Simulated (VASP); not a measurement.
# MnAs: single point with PBE

MnAs:

```
CELL_PARAMETERS angstrom
3.74104 0.00000 0.00000
-1.87052 3.23983 0.00000
0.00000 0.00000 5.57059
ATOMIC_POSITIONS crystal
Mn 0.00000 0.00000 0.00000
Mn 0.00000 0.00000 0.50000
As 0.33333 0.66667 0.25000
As 0.66667 0.33333 0.75000
```

```
Program             : VASP 6.6.1
Task                : single point
Functional          : PBE
Potentials or basis : VASP PAW PBE potentials, release 64 (Mn_pv, As)
Cutoff              : 500 eV
k mesh              : 12 × 12 × 8
Occupations         : gaussian, width 0.1 eV
Spin                : collinear spin
Starting moments    : [3.14, 3.14, -0.12, -0.12] μB
```

```json
{
 "Pressure": "-3.0 GPa",
 "Net moment": "6.23 μB per cell",
 "Site moments": "Mn +3.17; As -0.13 μB",
 "Valence electrons inside the program's atomic spheres": "Mn 11.59; As 2.78"
}
```

Levels at points of the mesh, in eV from the Fermi level:
Spin up:
```csv
k point,band 17,band 18,band 19,band 20,band 21,band 22,band 23,band 24,band 25,band 26
"(0.00, 0.00, 0.00)",-1.76,-1.76,-0.28,0.46,0.46,1.72,2.80,2.80,3.63,5.05
"(0.50, 0.00, 0.00)",-2.19,-2.16,-2.04,-1.80,-1.59,-0.56,1.18,3.21,4.77,4.79
"(0.00, 0.00, 0.50)",-2.54,-2.54,-0.93,-0.93,2.01,2.01,2.01,2.01,5.45,5.45
"(0.50, 0.00, 0.50)",-2.28,-2.28,-1.94,-1.94,0.45,0.45,1.35,1.35,4.27,4.27
```
Spin down:
| k point | band 12 | band 13 | band 14 | band 15 | band 16 | band 17 | band 18 | band 19 |
| --- | --- | --- | --- | --- | --- | --- | --- | --- |
| (0.00, 0.00, 0.00) | -1.21 | -0.18 | -0.18 | 0.03 | 0.03 | 0.42 | 0.42 | 1.37 |
| (0.50, 0.00, 0.00) | -3.07 | -2.74 | -2.19 | -1.37 | 0.68 | 0.69 | 0.79 | 0.87 |
| (0.00, 0.00, 0.50) | -2.08 | -2.08 | -2.08 | 0.40 | 0.40 | 0.40 | 0.40 | 0.71 |
| (0.50, 0.00, 0.50) | -2.47 | -2.24 | -2.24 | -0.02 | -0.02 | 0.92 | 0.92 | 1.02 |

Wall time 8.8 min on 1 thread of Oxide Virtual Turin-like Processor (shared host), peak memory 0.35 GiB.

Caveat: the cell stands under tension.
